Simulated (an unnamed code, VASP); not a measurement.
Two plane-wave programs on Al2O3

```
Al O
1.0
     2.37939    1.37360    4.33203
    -2.37936    1.37391    4.33192
     0.00028   -2.74765    4.33202
Al O
4 6
Direct
  0.85192 0.85189 0.85191
  0.64809 0.64810 0.64811
  0.14808 0.14811 0.14810
  0.35192 0.35188 0.35190
  0.05638 0.44363 0.75000
  0.75000 0.05636 0.44364
  0.44361 0.75000 0.05637
  0.94361 0.55637 0.25000
  0.25000 0.94365 0.55635
  0.55638 0.25000 0.94362
```

Change from the starting cell: atom 6 moved 0.30 Å; relaxed back.

Alike in both runs: functional r2SCAN; k mesh 6 × 6 × 6; occupations gaussian, width 0.05 eV; no spin polarisation.

The unnamed code relaxed the structure, and its values are those at the end. VASP's run is a single point on that final structure, the one shown.

```csv
,VASP,unnamed code
version,VASP 6.6.1,unnamed code
potentials or method,"VASP PAW PBE potentials, release 64 (Al, O), cutoff 660 eV","scalar-relativistic, plane waves, PAW"
valence electrons in the cell,48,48
```

```csv
,VASP,unnamed code,unnamed code less VASP
gap on the k mesh at the Fermi level (eV),7.16,7.14,-0.020
least direct gap on the mesh (eV),7.16,7.14,-0.020
pressure (GPa),-0.9,0.0,+0.88
rms of the force components (eV/Å),0.010,0.001,-0.0096
```

VASP's potentials were made for PBE, not for r2SCAN.

Cost of the runs:

- unnamed code: 5.7 min of wall time on 2 threads of an Intel Xeon at 2.5 GHz (Skylake/Cascade Lake), started by `dft run input.yaml --threads 2 --pin off --max-ram 5120MiB --backend cpu --events-out ev --progress --plain --runs-dir out`.

Each run was timed once on a host shared with other jobs, which can slow it. The unnamed code's time covers its whole relaxation, of 5 steps. The unnamed code was a development build. These times show the scale of the cost.
